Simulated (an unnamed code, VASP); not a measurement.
# One calculation of H4NF, two programs

```
H N F
1.0
     4.40767    0.00000    0.00000
    -2.20383    3.81715    0.00000
     0.00000    0.00000    7.13632
H N F
8 2 2
Direct
  0.53788 0.07575 0.92307
  0.53788 0.46212 0.92307
  0.33333 0.66667 0.22863
  0.66667 0.33333 0.72863
  0.46212 0.53788 0.42307
  0.92425 0.46212 0.92307
  0.46212 0.92425 0.42307
  0.07575 0.53788 0.42307
  0.33333 0.66667 0.37471
  0.66667 0.33333 0.87471
  0.33333 0.66667 0.99764
  0.66667 0.33333 0.49764
```

Alike in both runs: task electric field gradients; functional r2SCAN; k mesh 6 × 6 × 4; occupations fermi-dirac, width 0.02 eV; no spin polarisation.

|  | VASP | unnamed code |
| --- | --- | --- |
| version | VASP 6.6.1 | unnamed code |
| potentials or method | VASP PAW PBE potentials, release 64 (H, N, F) | plane-wave PAW, scalar-relativistic |
| plane-wave cutoff (eV) | 520 | 500 |
| valence electrons in the cell | 32 | 32 |

```csv
,VASP,unnamed code,unnamed code less VASP
gap on the k mesh at the Fermi level (eV),6.60,6.60,-0.002
pressure (GPa),0.0,0.2,+0.16
rms of the force components (eV/Å),0.006,0.033,+0.0273
size of Vzz on the site where it differs most (V/Å²),24.2,23.8,-0.39
```

VASP's potentials were made for PBE, not for r2SCAN. Atom by atom the forces differ by 0.029 eV/Å (rms over components).

Time and hardware:

- unnamed code: 9.7 s of wall time on 1 thread of an Intel Xeon 6975P-C (Granite Rapids), started by `dft run input.yaml --threads 1 --pin off --max-ram 3072MiB --backend cpu --events-out ev --progress --plain --runs-dir out`.

Each run was timed once on a shared host, so it is rough. A run may also have computed things that aren't shown. The unnamed code was a development build.
